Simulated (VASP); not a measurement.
# HfC (P6_3/mmc) in VASP: single point with r2SCAN

Aim: the single point of HfC with r2SCAN.

Everything below comes from runs of VASP 6.6.1. Logs are shortened: lines on timing, memory, paths and dates and some standing lists are left out, and cuts for length are marked.

### Step 1. The cell of the first run

It takes space group P6_3/mmc (No. 194, hexagonal). Conventional cell: a = 3.343 Å, b = 3.343 Å, c = 5.203 Å, α = 90.00°, β = 90.00°, γ = 120.00°. Within 3.1 Å of Hf (site symmetry -6m2) lie 6 C at 2.33 Å. Within 3.1 Å of C (site symmetry -3m) lie 6 Hf at 2.33 Å and 2 C at 2.60 Å.

### Step 2. Single point, r2SCAN

POSCAR

```
HfC
1.0
    3.3428660500      0.0000000000      0.0000000000
   -1.6714330300      2.8950069200      0.0000000000
    0.0000000000      0.0000000000      5.2027140000
Hf C
2 2
Direct
    0.6666666700      0.3333333300      0.7500000000
    0.3333333300      0.6666666700      0.2500000000
    0.0000000000      0.0000000000      0.0000000000
    0.0000000000      0.0000000000      0.5000000000
```

INCAR.step1

```
SYSTEM = HfC
PREC = Accurate ; ENCUT = 520
ISMEAR = 1 ; SIGMA = 0.15
LREAL = .FALSE. ; LASPH = .TRUE.
NELM = 100 ; NBANDS = 22
ISYM = 0 ; GGA = PE
ALGO = Normal ; EDIFF = 1E-4
LWAVE = .TRUE. ; LCHARG = .FALSE.
```

INCAR.step2

```
SYSTEM = HfC
PREC = Accurate ; ENCUT = 520
EDIFF = 1E-6 ; ISMEAR = 1
SIGMA = 0.15 ; LREAL = .FALSE.
LASPH = .TRUE. ; NELM = 100
ALGO = Normal ; ISIF = 2
LWAVE = .FALSE. ; LCHARG = .FALSE.
METAGGA = R2SCAN ; LMIXTAU = .TRUE.
NBANDS = 22 ; ISYM = 0
ISTART = 1
```

KPOINTS

```
Automatic mesh
0
Gamma
  10 10 6
  0.5 0.5 0.5
```

Potentials or basis: VASP PAW PBE potentials, release 64 (Hf_pv, C).

Command:

```sh
$ cat potpaw_PBE.64/Hf_pv/POTCAR potpaw_PBE.64/C/POTCAR > POTCAR
$ cp INCAR.step1 INCAR
$ mpirun -np 1 vasp_std > vasp.out
$ cp INCAR.step2 INCAR
$ mpirun -np 1 vasp_std > vasp.out
```

OUTCAR:

```text
SYSTEM = HfC
   PREC = Accurate
   ENCUT = 520
   EDIFF = 1E-6
   ISMEAR = 1
   LREAL = .FALSE.
   LASPH = .TRUE.
   NELM = 100
   ISIF = 2
   METAGGA = R2SCAN
   ISYM = 0
   ISTART = 1

 ion  position               nearest neighbor table
   1  0.667  0.333  0.750-   3 2.33   4 2.33   3 2.33   4 2.33   3 2.33   4 2.33   2 3.24   2 3.24
                             2 3.24   2 3.24   2 3.24   2 3.24
   2  0.333  0.667  0.250-   3 2.33   4 2.33   3 2.33   4 2.33   3 2.33   4 2.33   1 3.24   1 3.24
                             1 3.24   1 3.24   1 3.24   1 3.24
   3  0.000  0.000  0.000-   1 2.33   2 2.33   1 2.33   2 2.33   1 2.33   2 2.33
   4  0.000  0.000  0.500-   1 2.33   2 2.33   1 2.33   2 2.33   1 2.33   2 2.33

IMPORTANT INFORMATION: All symmetrisations will be switched off!
NOSYMM: (Re-)initialisation of all symmetry stuff for point group C_1.

----------------------------------------------------------------------------------------

                                     Primitive cell

  volume of cell :      50.3499

  direct lattice vectors                    reciprocal lattice vectors
     3.342866050  0.000000000  0.000000000     0.299144502  0.172711159  0.000000000
    -1.671433030  2.895006920  0.000000000     0.000000000  0.345422318  0.000000000
     0.000000000  0.000000000  5.202714000     0.000000000  0.000000000  0.192207375

  length of vectors
     3.342866050  3.342866052  5.202714000     0.345422318  0.345422318  0.192207375

  position of ions in fractional coordinates (direct lattice)
     0.666666670  0.333333330  0.750000000
     0.333333330  0.666666670  0.250000000
     0.000000000  0.000000000  0.000000000
     0.000000000  0.000000000  0.500000000

  ion indices of the primitive-cell ions
   primitive index   ion index
                 1           1
                 2           2
                 3           3
                 4           4

----------------------------------------------------------------------------------------

 KPOINTS: Automatic mesh

Automatic generation of k-mesh.
 Grid dimensions read from file:
 generate k-points for:   10   10    6

 Generating k-lattice:

  Cartesian coordinates                     Fractional coordinates (reciprocal lattice)
     0.029914450  0.017271116  0.000000000     0.100000000 -0.000000000  0.000000000
     0.000000000  0.034542232  0.000000000     0.000000000  0.100000000  0.000000000
     0.000000000  0.000000000  0.032034562     0.000000000  0.000000000  0.166666667

  Length of vectors
     0.034542232  0.034542232  0.032034562

  Shift w.r.t. Gamma in fractional coordinates (k-lattice)
     0.500000000  0.500000000  0.500000000

 Subroutine IBZKPT returns following result:
 ===========================================

 Found    900 irreducible k-points:

 Following reciprocal coordinates:
            Coordinates               Weight
  0.050000  0.050000  0.083333      2.000000
 -0.050000  0.100000  0.083333      2.000000
 -0.100000  0.050000  0.083333      2.000000
 -0.050000 -0.050000  0.083333      2.000000
  0.050000 -0.100000  0.083333      2.000000
  0.100000 -0.050000  0.083333      2.000000
[... 16 lines left out ...]
  0.050000 -0.300000  0.083333      2.000000
  0.300000 -0.250000  0.083333      2.000000
 [... further k-points ...]
   k-points           NKPTS =    900   k-points in BZ     NKDIM =    900   number of bands    NBANDS=     22
   number of dos      NEDOS =    301   number of ions     NIONS =      4
   total plane-waves  NPLWV =  31360
   dimension x,y,z NGX =    28 NGY =   28 NGZ =   40
   dimension x,y,z NGXF=    56 NGYF=   56 NGZF=   80
   ions per type =               2   2
   NGX,Y,Z   is equivalent  to a cutoff of  13.92, 13.92, 12.78 a.u.
   NGXF,Y,Z  is equivalent  to a cutoff of  27.85, 27.85, 25.56 a.u.
 SYSTEM =  HfC
   PREC   = accura    normal or accurate (medium, high low for compatibility)
   ISTART =      1    job   : 0-new  1-cont  2-samecut
   ICHARG =      0    charge: 1-file 2-atom 10-const
   ISPIN  =      1    spin polarized calculation?
   LNONCOLLINEAR =      F non collinear calculations
   LSORBIT =      F    spin-orbit coupling
   LASPH  =      T    aspherical Exc in radial PAW
   ENCUT  =  520.0 eV  38.22 Ry    6.18 a.u.   6.22  6.22  9.67*2*pi/ulx,y,z
   NELM   =    100;   NELMIN=  2; NELMDL=  0     # of ELM steps
   EDIFF  = 0.1E-05   stopping-criterion for ELM
   LREAL  =      F    real-space projection
   EDIFFG = 0.1E-04   stopping-criterion for IOM
   NSW    =      0    number of steps for IOM
   IBRION =     -1    ionic relax: 0-MD 1-quasi-New 2-CG
   NFREE  =      0    steps in history (QN), initial steepest desc. (CG)
   ISIF   =      2    stress and relaxation
   ISYM   =      0    0-nonsym 1-usesym 2-fastsym
   POTIM  = 0.5000    time-step for ionic-motion
   TEBEG  =    0.0;   TEEND  =   0.0 temperature during run
   PSTRESS=    0.0 pullay stress
   NELECT =      28.0000    total number of electrons
   NUPDOWN=      -1.0000    fix difference up-down
   EMIN   =  10.00;   EMAX   =-10.00  energy-range for DOS
   EFERMI =   0.00;   METHOD = LEGACY
   ISMEAR =     1;   SIGMA  =   0.15  broadening in eV -4-tet -1-fermi 0-gaus
   EFERMI_NEDOS =   21; number of points for ismear=-14 and -15
   IALGO  =     38    algorithm
   IMIX   =      4    mixing-type and parameters
     AMIX     =   0.40;   BMIX     =  1.00
     AMIX_MAG =   1.60;   BMIX_MAG =  1.00
  volume/ion in A,a.u.               =      12.59        84.94
  Fermi-wavevector in a.u.,A,eV,Ry     =   1.346257  2.544057 24.659309  1.812408
  Thomas-Fermi vector in A             =   2.474104
   LORBIT       =      0    0 simple, 1 ext, 2 COOP (PROOUT), +10 PAW based schemes
   METAGGA = R2SCAN    functional components
   LHFCALC =     F    Hartree Fock is set to
   AEXX    =    0.0000 exact exchange contribution
   IVDW    =     0    specifies the selected vdW correction
   LEPSILON=     F    determine dielectric tensor
   LRPA    =     F    only Hartree local field effects (RPA)
 non-spin polarized calculation
 Methfessel and Paxton  Order N= 1 SIGMA  =   0.15
  energy-cutoff  :      520.00
  volume of cell :       50.35
 maximum number of plane-waves:      1378
 NGX is ok and might be reduce to    28

 number of electron      28.0000002 magnetization

 Free energy of the ion-electron system (eV)
  ---------------------------------------------------
  ext. energy  EPLUGINS =         0.00000000
  ---------------------------------------------------
  free energy    TOTEN  =      -113.73765532 eV

  energy without entropy =     -113.73770404  energy(sigma->0) =     -113.73767156

 E-fermi :   6.5072     XC(G=0): -13.1380

 val. band max:        6.4805869934   @ k =  -0.2500  -0.1500   0.2500
 cond. band min:       6.5168363580   @ k =  -0.1500  -0.0000   0.0833
 fundamental gap:      0.0362493646
 Fermi energy:         6.5071746847

 k-point     1 :       0.0500    0.0500    0.0833
  band No.  band energies     occupation
      1     -25.4260      2.00000
      2     -24.8996      2.00000
      3     -24.8835      2.00000
      4     -24.8162      2.00000
      5     -24.7848      2.00000
      6     -24.7219      2.00000
[... 14 lines left out ...]
     21      11.2717      0.00000
     22      14.1928      0.00000

 k-point     2 :      -0.0500    0.1000    0.0833
  band No.  band energies     occupation
      1     -25.4260      2.00000
      2     -24.8996      2.00000
      3     -24.8835      2.00000
      4     -24.8162      2.00000
      5     -24.7848      2.00000
      6     -24.7219      2.00000
[... 14 lines left out ...]
     21      11.2717      0.00000
     22      14.1928      0.00000

 k-point     3 :      -0.1000    0.0500    0.0833
  band No.  band energies     occupation
      1     -25.4260      2.00000
      2     -24.8996      2.00000
      3     -24.8835      2.00000
      4     -24.8162      2.00000
      5     -24.7848      2.00000
      6     -24.7219      2.00000
[... 14 lines left out ...]
     21      11.2717      0.00000
     22      14.1928      0.00000

 k-point     4 :      -0.0500   -0.0500    0.0833
  band No.  band energies     occupation
      1     -25.4260      2.00000
      2     -24.8996      2.00000
      3     -24.8835      2.00000
      4     -24.8162      2.00000
      5     -24.7848      2.00000
      6     -24.7219      2.00000
[... 14 lines left out ...]
     21      11.2717      0.00000
     22      14.1929      0.00000

 k-point     5 :       0.0500   -0.1000    0.0833
  band No.  band energies     occupation
      1     -25.4260      2.00000
      2     -24.8996      2.00000
      3     -24.8835      2.00000
      4     -24.8162      2.00000
      5     -24.7848      2.00000
      6     -24.7219      2.00000
[... 14 lines left out ...]
     21      11.2717      0.00000
     22      14.1928      0.00000

 k-point     6 :       0.1000   -0.0500    0.0833
  band No.  band energies     occupation
      1     -25.4260      2.00000
      2     -24.8996      2.00000
      3     -24.8835      2.00000
      4     -24.8162      2.00000
      5     -24.7848      2.00000
      6     -24.7219      2.00000
[... 14 lines left out ...]
     21      11.2717      0.00000
     22      14.1928      0.00000

 k-point     7 :       0.1500    0.0500    0.0833
  band No.  band energies     occupation
      1     -25.3721      2.00000
      2     -25.0028      2.00000
      3     -24.9469      2.00000
      4     -24.8895      2.00000
      5     -24.7955      2.00000
      6     -24.7394      2.00000
[... 324 lines left out ...]
      6     -24.7762      2.00000
[... 14 lines left out ...]
     21      13.1289      0.00000
     22      13.4044      0.00000

 k-point    21 :      -0.3000    0.2500    0.0833
  band No.  band energies     occupation
      1     -25.2933      2.00000
      2     -25.1492      2.00000
      3     -25.0483      2.00000
      4     -24.9590      2.00000
      5     -24.8118      2.00000
      6     -24.7762      2.00000
[... 14 lines left out ...]
     21      13.1289      0.00000
     22      13.4044      0.00000

 k-point    22 :      -0.2500   -0.0500    0.0833
  band No.  band energies     occupation
      1     -25.2933      2.00000
      2     -25.1492      2.00000
      3     -25.0482      2.00000
      4     -24.9590      2.00000
      5     -24.8118      2.00000
      6     -24.7762      2.00000
[... 14 lines left out ...]
     21      13.1289      0.00000
     22      13.4044      0.00000

 k-point    23 :       0.0500   -0.3000    0.0833
  band No.  band energies     occupation
      1     -25.2933      2.00000
      2     -25.1492      2.00000
      3     -25.0482      2.00000
      4     -24.9590      2.00000
      5     -24.8118      2.00000
      6     -24.7762      2.00000
[... 14 lines left out ...]
     21      13.1289      0.00000
     22      13.4044      0.00000

 k-point    24 :       0.3000   -0.2500    0.0833
  band No.  band energies     occupation
      1     -25.2933      2.00000
      2     -25.1492      2.00000
      3     -25.0483      2.00000
      4     -24.9590      2.00000
      5     -24.8118      2.00000
      6     -24.7762      2.00000
[... 14 lines left out ...]
     21      13.1289      0.00000
     22      13.4044      0.00000

 [... further k-points ...]

------------------------ aborting loop because EDIFF is reached ----------------------------------------

  FORCE on cell =-STRESS in cart. coord.  units (eV):
  Direction    XX          YY          ZZ          XY          YZ          ZX
  --------------------------------------------------------------------------------------
  -------------------------------------------------------------------------------------
  Total       -1.6810945     -1.6810643     -0.3598450      0.0000263     -0.0000002     -0.0000001
  in kB      -53.4938907    -53.4929287    -11.4505797      0.0008369     -0.0000060     -0.0000035
  external PRESSURE =     -39.4791330 kB  Pullay stress =       0.0000000 kB

 VOLUME and BASIS-vectors are now :
 -----------------------------------------------------------------------------
  energy-cutoff  :      520.00
  volume of cell :       50.35
      direct lattice vectors                 reciprocal lattice vectors
     3.342866050  0.000000000  0.000000000     0.299144502  0.172711159  0.000000000
    -1.671433030  2.895006920  0.000000000     0.000000000  0.345422318  0.000000000
     0.000000000  0.000000000  5.202714000     0.000000000  0.000000000  0.192207375

 POSITION                                       TOTAL-FORCE (eV/Angst)
 -----------------------------------------------------------------------------------
      1.67143      0.96500      3.90204        -0.000016      0.000009     -0.000000
     -0.00000      1.93000      1.30068         0.000016     -0.000009      0.000000
      0.00000      0.00000      0.00000        -0.000000     -0.000000     -0.000000
      0.00000      0.00000      2.60136         0.000000     -0.000000      0.000000
 -----------------------------------------------------------------------------------
    total drift:                                0.000000     -0.000000      0.000000

  FREE ENERGIE OF THE ION-ELECTRON SYSTEM (eV)
  ---------------------------------------------------
  free  energy   TOTEN  =      -113.7376553233 eV

  energy  without entropy=     -113.7377040412  energy(sigma->0) =     -113.73767156
```

Wall time 23 min (1 thread of Intel Xeon 6975P-C (Granite Rapids), shared host); peak memory 0.88 GiB.

What came out:

```
Free energy            : -113.7377 eV
Pressure               : -3.9 GPa
Band gap on the k mesh : zero (bands 14 and 15 overlap by 1.13 eV)
```

Levels at points of the mesh, in eV from the Fermi level:
| k point | band 10 | band 11 | band 12 | band 13 | band 14 | band 15 | band 16 | band 17 | band 18 | band 19 |
| --- | --- | --- | --- | --- | --- | --- | --- | --- | --- | --- |
| (0.05, 0.05, 0.08) | -3.75 | -3.28 | -1.86 | -1.81 | 0.83 | 0.89 | 1.80 | 2.10 | 2.49 | 3.22 |

Caveat: the cell stands under tension; the PAW data sets were made with another functional, which shifts forces and pressure a little; spin-orbit coupling is left out, which moves the levels of the heavy elements.

The gap in the log of VASP goes by the Fermi energy; the results here count the filled bands.